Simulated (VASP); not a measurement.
# Ga2As5 (P4/mbm) in VASP: single point with PBE

Aim: the single point of Ga2As5 with PBE.

Everything below comes from runs of VASP 6.6.1. Logs are shortened: lines on timing, memory, paths and dates and some standing lists are left out, and cuts for length are marked.

### Step 1. The cell of the first run

Symmetry: P4/mbm, No. 127, tetragonal system. The conventional cell has a = 9.485 Å, b = 9.485 Å, c = 3.262 Å, α = 90.00°, β = 90.00°, γ = 90.00°. Ga (site symmetry m2m) has 10 As at 2.74 to 3.28 Å and 2 Ga at 3.26 Å within 3.6 Å. As (site symmetry mmm) has 4 Ga at 2.74 Å and 6 As at 3.22 to 3.26 Å within 3.6 Å. As (site symmetry m) has 6 As at 2.60 to 3.26 Å and 4 Ga at 2.86 to 3.28 Å within 3.4 Å.

### Step 2. Single point, PBE

Contents of INCAR:

```
PREC = Accurate ; ENCUT = 500
EDIFF = 1E-6 ; ISMEAR = 0
SIGMA = 0.2 ; LREAL = F
LASPH = T ; NELM = 120
ALGO = Normal ; ISIF = 2
LWAVE = F ; LCHARG = F
GGA = PE ; NBANDS = 64
GGA_COMPAT = F
```

Contents of KPOINTS:

```
Automatic mesh
0
Gamma
  2 2 5
```

Contents of POSCAR:

```
Ga2As5
1.0
    9.4845619832      0.0000000000      0.0000000000
    0.0000000000      9.4845619832      0.0000000000
    0.0000000000      0.0000000000      3.2617772752
Ga As
4 10
Direct
    0.1638968428      0.6638968428      0.5000000000
    0.8361031572      0.3361031572      0.5000000000
    0.3361031572      0.1638968428      0.5000000000
    0.6638968428      0.8361031572      0.5000000000
    0.0000000000      0.5000000000      0.0000000000
    0.5880489245      0.3276331783      0.0000000000
    0.8276331783      0.0880489245      0.0000000000
    0.4119510755      0.6723668217      0.0000000000
    0.1723668217      0.9119510755      0.0000000000
    0.5000000000      0.0000000000      0.0000000000
    0.0880489245      0.1723668217      0.0000000000
    0.6723668217      0.5880489245      0.0000000000
    0.3276331783      0.4119510755      0.0000000000
    0.9119510755      0.8276331783      0.0000000000
```

Potentials or basis: VASP PAW PBE potentials, release 64 (Ga_d, As).

Launch:

```
cat potpaw_PBE.64/Ga_d/POTCAR potpaw_PBE.64/As/POTCAR > POTCAR
mpirun -np 1 vasp_std > vasp.out
```

OUTCAR:

```text
PREC = Accurate
   ENCUT = 500
   EDIFF = 1E-6
   ISMEAR = 0
   LREAL = F
   LASPH = T
   NELM = 120
   ISIF = 2
   GGA = PE

 ion  position               nearest neighbor table
   1  0.164  0.664  0.500-   5 2.74   5 2.74   9 2.86   8 2.86   8 2.86   9 2.86
   2  0.836  0.336  0.500-   5 2.74   5 2.74   7 2.86   6 2.86   6 2.86   7 2.86
   3  0.336  0.164  0.500-  10 2.74  10 2.74  13 2.86  11 2.86  11 2.86  13 2.86
   4  0.664  0.836  0.500-  10 2.74  10 2.74  14 2.86  12 2.86  12 2.86  14 2.86
   5  0.000  0.500  0.000-   1 2.74   2 2.74   1 2.74   2 2.74
   6  0.588  0.328  0.000-  12 2.60  13 2.60   2 2.86   2 2.86
   7  0.828  0.088  0.000-  11 2.60  14 2.60   2 2.86   2 2.86
   8  0.412  0.672  0.000-  12 2.60  13 2.60   1 2.86   1 2.86
   9  0.172  0.912  0.000-  11 2.60  14 2.60   1 2.86   1 2.86
  10  0.500  0.000  0.000-   3 2.74   4 2.74   3 2.74   4 2.74
  11  0.088  0.172  0.000-   7 2.60   9 2.60   3 2.86   3 2.86
  12  0.672  0.588  0.000-   6 2.60   8 2.60   4 2.86   4 2.86
  13  0.328  0.412  0.000-   6 2.60   8 2.60   3 2.86   3 2.86
  14  0.912  0.828  0.000-   7 2.60   9 2.60   4 2.86   4 2.86

  LATTYP: Found a simple tetragonal cell.
 ALAT       =     9.4845619832
 C/A-ratio  =     0.3439038388

  Lattice vectors:

 A1 = (   9.4845619832,   0.0000000000,   0.0000000000)
 A2 = (   0.0000000000,   9.4845619832,   0.0000000000)
 A3 = (   0.0000000000,   0.0000000000,   3.2617772752)

Analysis of symmetry for initial positions (statically):
=====================================================================
 Subroutine PRICEL returns:
 Original cell was already a primitive cell.

 Routine SETGRP: Setting up the symmetry group for a
 simple tetragonal supercell.

 Subroutine GETGRP returns: Found 16 space group operations
 (whereof  8 operations were pure point group operations)
 out of a pool of 16 trial point group operations.

The static configuration has the point symmetry C_4h.
 The point group associated with its full space group is D_4h.

Analysis of symmetry for dynamics (positions and initial velocities):
=====================================================================
 Subroutine PRICEL returns:
 Original cell was already a primitive cell.

 Routine SETGRP: Setting up the symmetry group for a
 simple tetragonal supercell.

 Subroutine GETGRP returns: Found 16 space group operations
 (whereof  8 operations were pure point group operations)
 out of a pool of 16 trial point group operations.

The dynamic configuration has the point symmetry C_4h.
 The point group associated with its full space group is D_4h.

 Subroutine INISYM returns: Found 16 space group operations
 (whereof  8 operations are pure point group operations),
 and found     1 'primitive' translations

----------------------------------------------------------------------------------------

                                     Primitive cell

  volume of cell :     293.4194

  direct lattice vectors                    reciprocal lattice vectors
     9.484561983  0.000000000  0.000000000     0.105434495  0.000000000  0.000000000
     0.000000000  9.484561983  0.000000000     0.000000000  0.105434495  0.000000000
     0.000000000  0.000000000  3.261777275     0.000000000  0.000000000  0.306581325

  length of vectors
     9.484561983  9.484561983  3.261777275     0.105434495  0.105434495  0.306581325

  position of ions in fractional coordinates (direct lattice)
     0.163896843  0.663896843  0.500000000
     0.836103157  0.336103157  0.500000000
     0.336103157  0.163896843  0.500000000
     0.663896843  0.836103157  0.500000000
     0.000000000  0.500000000  0.000000000
     0.588048925  0.327633178  0.000000000
     0.827633178  0.088048925  0.000000000
     0.411951075  0.672366822  0.000000000
     0.172366822  0.911951075  0.000000000
     0.500000000  0.000000000  0.000000000
     0.088048925  0.172366822  0.000000000
     0.672366822  0.588048925  0.000000000
     0.327633178  0.411951075  0.000000000
     0.911951075  0.827633178  0.000000000

  ion indices of the primitive-cell ions
   primitive index   ion index
                 1           1
                 2           2
                 3           3
                 4           4
                 5           5
                 6           6
                 7           7
                 8           8
                 9           9
                10          10
                11          11
                12          12
                13          13
                14          14

----------------------------------------------------------------------------------------

 KPOINTS: Automatic mesh

Automatic generation of k-mesh.
 Grid dimensions read from file:
 generate k-points for:    2    2    5

 Generating k-lattice:

  Cartesian coordinates                     Fractional coordinates (reciprocal lattice)
     0.052717247  0.000000000  0.000000000     0.500000000  0.000000000  0.000000000
     0.000000000  0.052717247  0.000000000     0.000000000  0.500000000  0.000000000
     0.000000000  0.000000000  0.061316265     0.000000000  0.000000000  0.200000000

  Length of vectors
     0.052717247  0.052717247  0.061316265

  Shift w.r.t. Gamma in fractional coordinates (k-lattice)
     0.000000000  0.000000000  0.000000000

 Subroutine IBZKPT returns following result:
 ===========================================

 Found      9 irreducible k-points:

 Following reciprocal coordinates:
            Coordinates               Weight
  0.000000  0.000000  0.000000      1.000000
  0.500000  0.000000  0.000000      2.000000
  0.500000  0.500000  0.000000      1.000000
  0.000000  0.000000  0.200000      2.000000
  0.500000  0.000000  0.200000      4.000000
  0.500000  0.500000  0.200000      2.000000
  0.000000  0.000000  0.400000      2.000000
  0.500000  0.000000  0.400000      4.000000
  0.500000  0.500000  0.400000      2.000000
   k-points           NKPTS =      9   k-points in BZ     NKDIM =      9   number of bands    NBANDS=     64
   number of dos      NEDOS =    301   number of ions     NIONS =     14
   total plane-waves  NPLWV = 117600
   dimension x,y,z NGX =    70 NGY =   70 NGZ =   24
   dimension x,y,z NGXF=   140 NGYF=  140 NGZF=   48
   ions per type =               4  10
   NGX,Y,Z   is equivalent  to a cutoff of  12.27, 12.27, 12.23 a.u.
   NGXF,Y,Z  is equivalent  to a cutoff of  24.54, 24.54, 24.46 a.u.
 SYSTEM =  unknown system
   PREC   = accura    normal or accurate (medium, high low for compatibility)
   ISTART =      0    job   : 0-new  1-cont  2-samecut
   ICHARG =      2    charge: 1-file 2-atom 10-const
   ISPIN  =      1    spin polarized calculation?
   LNONCOLLINEAR =      F non collinear calculations
   LSORBIT =      F    spin-orbit coupling
   LASPH  =      T    aspherical Exc in radial PAW
   ENCUT  =  500.0 eV  36.75 Ry    6.06 a.u.  17.29 17.29  5.95*2*pi/ulx,y,z
   NELM   =    120;   NELMIN=  2; NELMDL= -5     # of ELM steps
   EDIFF  = 0.1E-05   stopping-criterion for ELM
   LREAL  =      F    real-space projection
   EDIFFG = 0.1E-04   stopping-criterion for IOM
   NSW    =      0    number of steps for IOM
   IBRION =     -1    ionic relax: 0-MD 1-quasi-New 2-CG
   NFREE  =      0    steps in history (QN), initial steepest desc. (CG)
   ISIF   =      2    stress and relaxation
   ISYM   =      2    0-nonsym 1-usesym 2-fastsym
   POTIM  = 0.5000    time-step for ionic-motion
   TEBEG  =    0.0;   TEEND  =   0.0 temperature during run
   PSTRESS=    0.0 pullay stress
   NELECT =     102.0000    total number of electrons
   NUPDOWN=      -1.0000    fix difference up-down
   EMIN   =  10.00;   EMAX   =-10.00  energy-range for DOS
   EFERMI =   0.00;   METHOD = LEGACY
   ISMEAR =     0;   SIGMA  =   0.20  broadening in eV -4-tet -1-fermi 0-gaus
   EFERMI_NEDOS =   21; number of points for ismear=-14 and -15
   IALGO  =     38    algorithm
   IMIX   =      4    mixing-type and parameters
     AMIX     =   0.40;   BMIX     =  1.00
     AMIX_MAG =   1.60;   BMIX_MAG =  1.00
  volume/ion in A,a.u.               =      20.96       141.44
  Fermi-wavevector in a.u.,A,eV,Ry     =   1.151097  2.175258 18.028051  1.325024
  Thomas-Fermi vector in A             =   2.287757
   LORBIT       =      0    0 simple, 1 ext, 2 COOP (PROOUT), +10 PAW based schemes
   GGA     = PE    functional components
   LHFCALC =     F    Hartree Fock is set to
   AEXX    =    0.0000 exact exchange contribution
   IVDW    =     0    specifies the selected vdW correction
   LEPSILON=     F    determine dielectric tensor
   LRPA    =     F    only Hartree local field effects (RPA)
 non-spin polarized calculation
 Gauss-broadening in eV      SIGMA  =   0.20
  energy-cutoff  :      500.00
  volume of cell :      293.42
 maximum number of plane-waves:      7484
 NGX is ok and might be reduce to    70

 number of electron     102.0000109 magnetization

 Free energy of the ion-electron system (eV)
  ---------------------------------------------------
  ext. energy  EPLUGINS =         0.00000000
  ---------------------------------------------------
  free energy    TOTEN  =       -55.32004587 eV

  energy without entropy =      -55.22681272  energy(sigma->0) =      -55.27342930

 E-fermi :   4.9555     XC(G=0): -10.2670

 val. band max:        4.8004569526   @ k =   0.5000   0.0000   0.2000
 cond. band min:       5.0446083198   @ k =   0.5000   0.5000   0.4000
 fundamental gap:      0.2441513672
 Fermi energy:         4.9554940692

 k-point     1 :       0.0000    0.0000    0.0000
  band No.  band energies     occupation
      1      -9.8637      2.00000
      2      -9.8627      2.00000
      3      -9.8579      2.00000
      4      -9.8579      2.00000
      5      -9.8113      2.00000
      6      -9.8112      2.00000
[... 583 lines left out ...]
     62       7.2591      0.00000
     63       7.4802      0.00000
 [bands above 63 left out]

------------------------ aborting loop because EDIFF is reached ----------------------------------------

  FORCE on cell =-STRESS in cart. coord.  units (eV):
  Direction    XX          YY          ZZ          XY          YZ          ZX
  --------------------------------------------------------------------------------------
  -------------------------------------------------------------------------------------
  Total       -0.8313021     -0.8313021     -0.3433116      0.0000000      0.0000000      0.0000000
  in kB       -4.5392134     -4.5392134     -1.8746069      0.0000000      0.0000000      0.0000000
  external PRESSURE =      -3.6510112 kB  Pullay stress =       0.0000000 kB

 VOLUME and BASIS-vectors are now :
 -----------------------------------------------------------------------------
  energy-cutoff  :      500.00
  volume of cell :      293.42
      direct lattice vectors                 reciprocal lattice vectors
     9.484561983  0.000000000  0.000000000     0.105434495  0.000000000  0.000000000
     0.000000000  9.484561983  0.000000000     0.000000000  0.105434495  0.000000000
     0.000000000  0.000000000  3.261777275     0.000000000  0.000000000  0.306581325

 POSITION                                       TOTAL-FORCE (eV/Angst)
 -----------------------------------------------------------------------------------
      1.55449      6.29677      1.63089        -0.040739     -0.040739     -0.000000
      7.93007      3.18779      1.63089         0.040739      0.040739     -0.000000
      3.18779      1.55449      1.63089         0.040739     -0.040739      0.000000
      6.29677      7.93007      1.63089        -0.040739      0.040739     -0.000000
      0.00000      4.74228      0.00000        -0.000000      0.000000     -0.000000
      5.57739      3.10746      0.00000         0.038025     -0.000900      0.000000
      7.84974      0.83511      0.00000        -0.000900      0.038025     -0.000000
      3.90718      6.37710      0.00000        -0.038025      0.000900      0.000000
      1.63482      8.64946      0.00000         0.000900     -0.038025      0.000000
      4.74228      0.00000      0.00000        -0.000000      0.000000     -0.000000
      0.83511      1.63482      0.00000         0.038025      0.000900     -0.000000
      6.37710      5.57739      0.00000         0.000900      0.038025      0.000000
      3.10746      3.90718      0.00000        -0.000900     -0.038025      0.000000
      8.64946      7.84974      0.00000        -0.038025     -0.000900     -0.000000
 -----------------------------------------------------------------------------------
    total drift:                                0.000000     -0.000000     -0.000000

  FREE ENERGIE OF THE ION-ELECTRON SYSTEM (eV)
  ---------------------------------------------------
  free  energy   TOTEN  =       -55.3200458746 eV

  energy  without entropy=      -55.2268127222  energy(sigma->0) =      -55.27342930
```

It took 2.6 min on 1 thread of Intel Xeon 8481C, shared host; peak memory 0.39 GiB.

What came out:

| Quantity | Value |
| --- | --- |
| Free energy | -55.3200 eV |
| Pressure | -0.4 GPa |
| Largest force | 0.058 eV/Å |
| Band gap on the k mesh | zero (bands 51 and 52 overlap by 2.54 eV) |

Forces in eV/Å, atoms in the order of the input:
```
Ga  -0.041 -0.041  0.000
Ga   0.041  0.041  0.000
Ga   0.041 -0.041  0.000
Ga  -0.041  0.041  0.000
As   0.000  0.000  0.000
As   0.038 -0.001  0.000
As  -0.001  0.038  0.000
As  -0.038  0.001  0.000
As   0.001 -0.038  0.000
As   0.000  0.000  0.000
As   0.038  0.001  0.000
As   0.001  0.038  0.000
As  -0.001 -0.038  0.000
As  -0.038 -0.001  0.000
```

Caveat: the k points lie up to 0.39 Å⁻¹ apart, too coarse for converged energies and pressures of a metal.

The gap in the log of VASP goes by the Fermi energy; the results here count the filled bands.